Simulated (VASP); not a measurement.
# W3Cl (P6_3/mmc) in VASP: a series of runs

Runs on W3Cl. Level: PBE. Tasks: single point.

Everything below comes from runs of VASP 6.6.1. Logs are shortened: lines on timing, memory, paths and dates and some standing lists are left out, and cuts for length are marked.

## 1. The cell of the first run

It takes space group P6_3/mmc (No. 194, hexagonal). Conventional cell: a = 6.481 Å, b = 6.481 Å, c = 4.235 Å, α = 90.00°, β = 90.00°, γ = 120.00°. Within 3.5 Å of W (site symmetry mm2) lie 6 W at 2.63 to 2.71 Å and 4 Cl at 3.04 to 3.25 Å. Within 4.0 Å of Cl (site symmetry -6m2) lie 12 W at 3.04 to 3.25 Å.

The cell was generated, and may not be a known phase.

## 2. Single point, PBE

Input file INCAR:

```
ALGO     = Normal         # electronic algorithm
EDIFF    = 1E-6           # SCF threshold, eV
ENCUT    = 500            # plane-wave cutoff, eV
GGA      = PE             # functional
GGA_COMPAT= F            
ISIF     = 2              # what is computed and relaxed
ISMEAR   = 0              # smearing method
LASPH    = T              # aspherical terms in the spheres
LCHARG   = F              # write CHGCAR
LREAL    = F              # projectors in reciprocal space
LWAVE    = F              # write WAVECAR
NBANDS   = 59             # bands
NELM     = 120            # most SCF steps
PREC     = Accurate       # precision mode
SIGMA    = 0.2            # smearing width, eV
```

Input file KPOINTS:

```
k-points
0
Gamma
  3 3 3
```

Input file POSCAR:

```
W3Cl
1.0
    6.4806509474      0.0000000000      0.0000000000
   -3.2403254737      5.6124083535      0.0000000000
    0.0000000000      0.0000000000      4.2350294552
W Cl
6 2
Direct
    0.1395188538      0.2790377075      0.2500000000
    0.7209622925      0.8604811462      0.2500000000
    0.1395188538      0.8604811462      0.2500000000
    0.8604811462      0.7209622925      0.7500000000
    0.2790377075      0.1395188538      0.7500000000
    0.8604811462      0.1395188538      0.7500000000
    0.3333333333      0.6666666667      0.7500000000
    0.6666666667      0.3333333333      0.2500000000
```

Potentials or basis: VASP PAW PBE potentials, release 64 (W_sv, Cl).

Launch:

```sh
cat potpaw_PBE.64/W_sv/POTCAR potpaw_PBE.64/Cl/POTCAR > POTCAR
mpirun -np 1 vasp_std > vasp.out
```

OUTCAR:

```text
EDIFF = 1E-6
   ENCUT = 500
   GGA = PE
   ISIF = 2
   ISMEAR = 0
   LASPH = T
   LREAL = F
   NELM = 120
   PREC = Accurate

 ion  position               nearest neighbor table
   1  0.140  0.279  0.250-   5 2.63   5 2.63   6 2.63   6 2.63   2 2.71   3 2.71   7 3.04   7 3.04

   2  0.721  0.860  0.250-   4 2.63   4 2.63   6 2.63   6 2.63   1 2.71   3 2.71   7 3.04   7 3.04

   3  0.140  0.860  0.250-   5 2.63   5 2.63   4 2.63   4 2.63   1 2.71   2 2.71   7 3.04   7 3.04

   4  0.860  0.721  0.750-   2 2.63   2 2.63   3 2.63   3 2.63   5 2.71   6 2.71   8 3.04   8 3.04

   5  0.279  0.140  0.750-   1 2.63   1 2.63   3 2.63   3 2.63   4 2.71   6 2.71   8 3.04   8 3.04

   6  0.860  0.140  0.750-   2 2.63   2 2.63   1 2.63   1 2.63   4 2.71   5 2.71   8 3.04   8 3.04

   7  0.333  0.667  0.750-   3 3.04   3 3.04   1 3.04   1 3.04   2 3.04   2 3.04
   8  0.667  0.333  0.250-   6 3.04   6 3.04   4 3.04   4 3.04   5 3.04   5 3.04

  LATTYP: Found a hexagonal cell.
 ALAT       =     6.4806509474
 C/A-ratio  =     0.6534882822

  Lattice vectors:

 A1 = (   6.4806509474,   0.0000000000,   0.0000000000)
 A2 = (  -3.2403254737,   5.6124083535,   0.0000000000)
 A3 = (   0.0000000000,   0.0000000000,   4.2350294552)

Analysis of symmetry for initial positions (statically):
=====================================================================
 Subroutine PRICEL returns:
 Original cell was already a primitive cell.

 Routine SETGRP: Setting up the symmetry group for a
 hexagonal supercell.

 Subroutine GETGRP returns: Found 24 space group operations
 (whereof 12 operations were pure point group operations)
 out of a pool of 24 trial point group operations.

The static configuration has the point symmetry D_3d.
 The point group associated with its full space group is D_6h.

Analysis of symmetry for dynamics (positions and initial velocities):
=====================================================================
 Subroutine PRICEL returns:
 Original cell was already a primitive cell.

 Routine SETGRP: Setting up the symmetry group for a
 hexagonal supercell.

 Subroutine GETGRP returns: Found 24 space group operations
 (whereof 12 operations were pure point group operations)
 out of a pool of 24 trial point group operations.

The dynamic configuration has the point symmetry D_3d.
 The point group associated with its full space group is D_6h.

 Subroutine INISYM returns: Found 24 space group operations
 (whereof 12 operations are pure point group operations),
 and found     1 'primitive' translations

----------------------------------------------------------------------------------------

                                     Primitive cell

  volume of cell :     154.0367

  direct lattice vectors                    reciprocal lattice vectors
     6.480650947  0.000000000  0.000000000     0.154305487  0.089088314  0.000000000
    -3.240325474  5.612408354  0.000000000     0.000000000  0.178176629  0.000000000
     0.000000000  0.000000000  4.235029455     0.000000000  0.000000000  0.236125867

  length of vectors
     6.480650947  6.480650947  4.235029455     0.178176629  0.178176629  0.236125867

  position of ions in fractional coordinates (direct lattice)
     0.139518854  0.279037708  0.250000000
     0.720962292  0.860481146  0.250000000
     0.139518854  0.860481146  0.250000000
     0.860481146  0.720962292  0.750000000
     0.279037708  0.139518854  0.750000000
     0.860481146  0.139518854  0.750000000
     0.333333333  0.666666667  0.750000000
     0.666666667  0.333333333  0.250000000

  ion indices of the primitive-cell ions
   primitive index   ion index
                 1           1
                 2           2
                 3           3
                 4           4
                 5           5
                 6           6
                 7           7
                 8           8

----------------------------------------------------------------------------------------

 KPOINTS: k-points

Automatic generation of k-mesh.
 Grid dimensions read from file:
 generate k-points for:    3    3    3

 Generating k-lattice:

  Cartesian coordinates                     Fractional coordinates (reciprocal lattice)
     0.051435162  0.029696105  0.000000000     0.333333333  0.000000000  0.000000000
     0.000000000  0.059392210  0.000000000     0.000000000  0.333333333  0.000000000
     0.000000000  0.000000000  0.078708622     0.000000000  0.000000000  0.333333333

  Length of vectors
     0.059392210  0.059392210  0.078708622

  Shift w.r.t. Gamma in fractional coordinates (k-lattice)
     0.000000000  0.000000000  0.000000000

 Subroutine IBZKPT returns following result:
 ===========================================

 Found      6 irreducible k-points:

 Following reciprocal coordinates:
            Coordinates               Weight
  0.000000  0.000000  0.000000      1.000000
  0.333333  0.000000  0.000000      6.000000
  0.333333  0.333333  0.000000      2.000000
  0.000000  0.000000  0.333333      2.000000
  0.333333  0.000000  0.333333     12.000000
  0.333333  0.333333  0.333333      4.000000
   k-points           NKPTS =      6   k-points in BZ     NKDIM =      6   number of bands    NBANDS=     59
   number of dos      NEDOS =    301   number of ions     NIONS =      8
   total plane-waves  NPLWV =  73728
   dimension x,y,z NGX =    48 NGY =   48 NGZ =   32
   dimension x,y,z NGXF=    96 NGYF=   96 NGZF=   64
   ions per type =               6   2
   NGX,Y,Z   is equivalent  to a cutoff of  12.31, 12.31, 12.56 a.u.
   NGXF,Y,Z  is equivalent  to a cutoff of  24.63, 24.63, 25.12 a.u.
 SYSTEM =  unknown system
   PREC   = accura    normal or accurate (medium, high low for compatibility)
   ISTART =      0    job   : 0-new  1-cont  2-samecut
   ICHARG =      2    charge: 1-file 2-atom 10-const
   ISPIN  =      1    spin polarized calculation?
   LNONCOLLINEAR =      F non collinear calculations
   LSORBIT =      F    spin-orbit coupling
   LASPH  =      T    aspherical Exc in radial PAW
   ENCUT  =  500.0 eV  36.75 Ry    6.06 a.u.  11.82 11.82  7.72*2*pi/ulx,y,z
   NELM   =    120;   NELMIN=  2; NELMDL= -5     # of ELM steps
   EDIFF  = 0.1E-05   stopping-criterion for ELM
   LREAL  =      F    real-space projection
   EDIFFG = 0.1E-04   stopping-criterion for IOM
   NSW    =      0    number of steps for IOM
   IBRION =     -1    ionic relax: 0-MD 1-quasi-New 2-CG
   NFREE  =      0    steps in history (QN), initial steepest desc. (CG)
   ISIF   =      2    stress and relaxation
   ISYM   =      2    0-nonsym 1-usesym 2-fastsym
   POTIM  = 0.5000    time-step for ionic-motion
   TEBEG  =    0.0;   TEEND  =   0.0 temperature during run
   PSTRESS=    0.0 pullay stress
   NELECT =      98.0000    total number of electrons
   NUPDOWN=      -1.0000    fix difference up-down
   EMIN   =  10.00;   EMAX   =-10.00  energy-range for DOS
   EFERMI =   0.00;   METHOD = LEGACY
   ISMEAR =     0;   SIGMA  =   0.20  broadening in eV -4-tet -1-fermi 0-gaus
   EFERMI_NEDOS =   21; number of points for ismear=-14 and -15
   IALGO  =     38    algorithm
   IMIX   =      4    mixing-type and parameters
     AMIX     =   0.40;   BMIX     =  1.00
     AMIX_MAG =   1.60;   BMIX_MAG =  1.00
  volume/ion in A,a.u.               =      19.25       129.94
  Fermi-wavevector in a.u.,A,eV,Ry     =   1.408020  2.660772 26.973817  1.982520
  Thomas-Fermi vector in A             =   2.530220
   LORBIT       =      0    0 simple, 1 ext, 2 COOP (PROOUT), +10 PAW based schemes
   GGA     = PE    functional components
   LHFCALC =     F    Hartree Fock is set to
   AEXX    =    0.0000 exact exchange contribution
   IVDW    =     0    specifies the selected vdW correction
   LEPSILON=     F    determine dielectric tensor
   LRPA    =     F    only Hartree local field effects (RPA)
 non-spin polarized calculation
 Gauss-broadening in eV      SIGMA  =   0.20
  energy-cutoff  :      500.00
  volume of cell :      154.04
 maximum number of plane-waves:      3942
 NGX is ok and might be reduce to    48

 number of electron      97.9999981 magnetization

 Free energy of the ion-electron system (eV)
  ---------------------------------------------------
  ext. energy  EPLUGINS =         0.00000000
  ---------------------------------------------------
  free energy    TOTEN  =       -71.40873255 eV

  energy without entropy =      -71.24972743  energy(sigma->0) =      -71.32922999

 E-fermi :   8.5169     XC(G=0): -11.7251

 val. band max:        8.4303050135   @ k =   0.3333   0.0000   0.0000
 cond. band min:       8.6120276675   @ k =   0.3333   0.0000   0.3333
 fundamental gap:      0.1817226540
 Fermi energy:         8.5168611271

 k-point     1 :       0.0000    0.0000    0.0000
  band No.  band energies     occupation
      1     -65.5875      2.00000
      2     -65.4897      2.00000
      3     -65.4897      2.00000
      4     -65.3967      2.00000
      5     -65.3948      2.00000
      6     -65.3948      2.00000
[... 51 lines left out ...]
     58      10.6183      0.00000
     59      10.6233      0.00000

 k-point     2 :       0.3333    0.0000    0.0000
  band No.  band energies     occupation
      1     -65.5872      2.00000
      2     -65.4900      2.00000
      3     -65.4897      2.00000
      4     -65.3965      2.00000
      5     -65.3951      2.00000
      6     -65.3948      2.00000
[... 51 lines left out ...]
     58      10.4473      0.00000
     59      10.4896      0.00000

 k-point     3 :       0.3333    0.3333    0.0000
  band No.  band energies     occupation
      1     -65.5871      2.00000
      2     -65.4899      2.00000
      3     -65.4899      2.00000
      4     -65.3964      2.00000
      5     -65.3950      2.00000
      6     -65.3950      2.00000
[... 51 lines left out ...]
     58      10.4464      0.00000
     59      10.5116      0.00000

 k-point     4 :       0.0000    0.0000    0.3333
  band No.  band energies     occupation
      1     -65.5403      2.00000
      2     -65.4660      2.00000
      3     -65.4660      2.00000
      4     -65.4448      2.00000
      5     -65.4186      2.00000
      6     -65.4186      2.00000
[... 51 lines left out ...]
     58      11.1514      0.00000
     59      11.3895      0.00000

 k-point     5 :       0.3333    0.0000    0.3333
  band No.  band energies     occupation
      1     -65.5400      2.00000
      2     -65.4663      2.00000
      3     -65.4660      2.00000
      4     -65.4446      2.00000
      5     -65.4188      2.00000
      6     -65.4186      2.00000
[... 51 lines left out ...]
     58      10.5619      0.00000
     59      11.0298      0.00000

 k-point     6 :       0.3333    0.3333    0.3333
  band No.  band energies     occupation
      1     -65.5398      2.00000
      2     -65.4662      2.00000
      3     -65.4662      2.00000
      4     -65.4444      2.00000
      5     -65.4188      2.00000
      6     -65.4188      2.00000
[... 51 lines left out ...]
     58      10.7634      0.00000
     59      10.8445      0.00000

------------------------ aborting loop because EDIFF is reached ----------------------------------------

  FORCE on cell =-STRESS in cart. coord.  units (eV):
  Direction    XX          YY          ZZ          XY          YZ          ZX
  --------------------------------------------------------------------------------------
  -------------------------------------------------------------------------------------
  Total        0.4514337      0.4514337      1.1400365      0.0000000      0.0000000      0.0000000
  in kB        4.6954828      4.6954828     11.8578248      0.0000000      0.0000000      0.0000000
  external PRESSURE =       7.0829301 kB  Pullay stress =       0.0000000 kB

 VOLUME and BASIS-vectors are now :
 -----------------------------------------------------------------------------
  energy-cutoff  :      500.00
  volume of cell :      154.04
      direct lattice vectors                 reciprocal lattice vectors
     6.480650947  0.000000000  0.000000000     0.154305487  0.089088314  0.000000000
    -3.240325474  5.612408354  0.000000000     0.000000000  0.178176629  0.000000000
     0.000000000  0.000000000  4.235029455     0.000000000  0.000000000  0.236125867

 POSITION                                       TOTAL-FORCE (eV/Angst)
 -----------------------------------------------------------------------------------
      0.00000      1.56607      1.05876         0.000000     -0.012913     -0.000000
      1.88407      4.82937      1.05876         0.011183      0.006456      0.000000
     -1.88407      4.82937      1.05876        -0.011183      0.006456     -0.000000
      3.24033      4.04633      3.17627         0.000000      0.012913      0.000000
      1.35626      0.78304      3.17627        -0.011183     -0.006456      0.000000
      5.12439      0.78304      3.17627         0.011183     -0.006456      0.000000
     -0.00000      3.74161      3.17627         0.000000     -0.000000      0.000000
      3.24033      1.87080      1.05876         0.000000     -0.000000      0.000000
 -----------------------------------------------------------------------------------
    total drift:                               -0.000000      0.000000     -0.000000

  FREE ENERGIE OF THE ION-ELECTRON SYSTEM (eV)
  ---------------------------------------------------
  free  energy   TOTEN  =       -71.4087325521 eV

  energy  without entropy=      -71.2497274347  energy(sigma->0) =      -71.32922999
```

It took 68 s on 1 thread of Intel Xeon 8481C, shared host; peak memory 0.26 GiB.

Results:

```yaml
Free_energy: -71.4087 eV
Pressure: 0.7 GPa
Largest_force: 0.013 eV/Å
Band_gap_on_the_k_mesh: zero (bands 49 and 50 overlap by 0.46 eV)
```

Forces on the atoms (eV/Å):
```
W    0.000 -0.013  0.000
W    0.011  0.006  0.000
W   -0.011  0.006  0.000
W    0.000  0.013  0.000
W   -0.011 -0.006  0.000
W    0.011 -0.006  0.000
Cl   0.000  0.000  0.000
Cl   0.000  0.000  0.000
```

Stress tensor (GPa, compression positive):
```
0.47 0.00 0.00
0.00 0.47 0.00
0.00 0.00 1.19
```

Levels at points of the mesh, in eV from the Fermi level:
| k point | band 45 | band 46 | band 47 | band 48 | band 49 | band 50 | band 51 | band 52 | band 53 | band 54 |
| --- | --- | --- | --- | --- | --- | --- | --- | --- | --- | --- |
| (0.00, 0.00, 0.00) | -1.06 | -1.06 | -0.52 | -0.52 | -0.43 | 1.12 | 1.12 | 1.36 | 1.36 | 1.64 |

Caveat: the k points lie up to 0.49 Å⁻¹ apart; spin-orbit coupling is left out, which moves the levels of the heavy elements.

(Continued in part 2 of 2.)

The gap in the log of VASP goes by the Fermi energy; the results here count the filled bands.